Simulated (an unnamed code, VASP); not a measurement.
**KTaO3: VASP beside the unnamed code**

The input POSCAR:

```
KTaO3
1.0
    3.9502297920      0.0000000000      0.0000000000
    0.0000000000      3.9502297920      0.0000000000
    0.0000000000      0.0000000000      3.9502297920
K Ta O
1 1 3
Direct
    0.0000000000      0.0000000000      0.0000000000
    0.5000000000      0.5000000000      0.5000000000
    0.5000000000      0.5000000000      0.0000000000
    0.5000000000      0.0000000000      0.5000000000
    0.0000000000      0.5000000000      0.5000000000
```

The input INCAR.step1:

```
SYSTEM = KTaO3
ALGO = Normal
EDIFF = 1E-5
ENCUT = 520
GGA = PE
ISIF = 2
ISMEAR = 0
LASPH = .TRUE.
LCHARG = .FALSE.
LREAL = .FALSE.
LUSENCCL = .FALSE.
LWAVE = .TRUE.
NBANDS = 27
NELM = 80
PREC = Accurate
SIGMA = 0.01
```

INCAR.step2

```
SYSTEM = KTaO3
ALGO = Normal
EDIFF = 1E-7
ENCUT = 520
GGA = PE
HFSCREEN = 0.2079
ISIF = 2
ISMEAR = 0
ISTART = 1
LASPH = .TRUE.
LCHARG = .FALSE.
LHFCALC = .TRUE.
LREAL = .FALSE.
LUSENCCL = .FALSE.
LWAVE = .FALSE.
NBANDS = 27
NELM = 80
PREC = Accurate
PRECFOCK = Fast
SIGMA = 0.01
```

File KPOINTS:

```
k-points
0
G
  4 4 4
  0 0 0
```

Input for the unnamed code:

```yaml
crystal:
  lattice:
    - [3.950229792, 0.0, 0.0]
    - [0.0, 3.950229792, 0.0]
    - [0.0, 0.0, 3.950229792]
  atoms:
    - { symbol: K, position: [0.0, 0.0, 0.0] }
    - { symbol: Ta, position: [0.5, 0.5, 0.5] }
    - { symbol: O, position: [0.5, 0.5, 0.0] }
    - { symbol: O, position: [0.5, 0.0, 0.5] }
    - { symbol: O, position: [0.0, 0.5, 0.5] }
kpoints:
  mp_grid: { grid: [4, 4, 4] }
  band_path:
    path: [[0.0, 0.0, 0.0], [0.0, 0.5, 0.0], [0.5, 0.5, 0.0], [0.5, 0.5, 0.5]]
    npoints: 1
hamiltonian:
  xc: hse06
scf:
  occupations: { method: fixed }
  n_extra_bands: 5
output:
  forces: true
  stress: true
  eigenvalues: true
```

Change from the starting cell: hydrostatic strain -1.0%.

Alike in both runs: task single point; functional HSE06; k mesh 4 × 4 × 4; no spin polarisation.

```csv
,VASP,unnamed code
version,VASP 6.6.1,unnamed code
potentials or method,"VASP PAW PBE potentials, release 64 (K_sv, Ta_pv, O)","plane waves, PAW"
plane-wave cutoff (eV),520,420
occupations,"gaussian, width 0.01 eV",fixed
valence electrons in the cell,38,40
```

|  | VASP | unnamed code | unnamed code less VASP |
| --- | --- | --- | --- |
| gap on the k mesh at the Fermi level (eV) | 3.56 | 3.65 | +0.090 |
| pressure (GPa) | 6.6 | 6.2 | -0.41 |

VASP's potentials hold 38 valence electrons a cell and the unnamed code's 40, so a difference there can come from the potentials and not from the codes. The unnamed code's warnings: stress exchange threshold loose, stress scf threshold loose.

Neither program's run includes spin-orbit coupling.

Cost of the runs:

|  | VASP | unnamed code |
| --- | --- | --- |
| wall time | not given | 17 s |
| run on | 1 MPI rank | 2 threads |
| processor | AMD EPYC 7R13 (Zen 3) | AMD EPYC 7R13 (Zen 3) |
| GPUs | 1 NVIDIA H100 GPU | 1 NVIDIA H100 GPU |
| launch command | `mpirun -np 1 vasp_std > vasp.out` | not recorded |

Each time is that of a single run on a shared host, so it is rough. A time includes anything else that the run computed. The unnamed code was a development build.
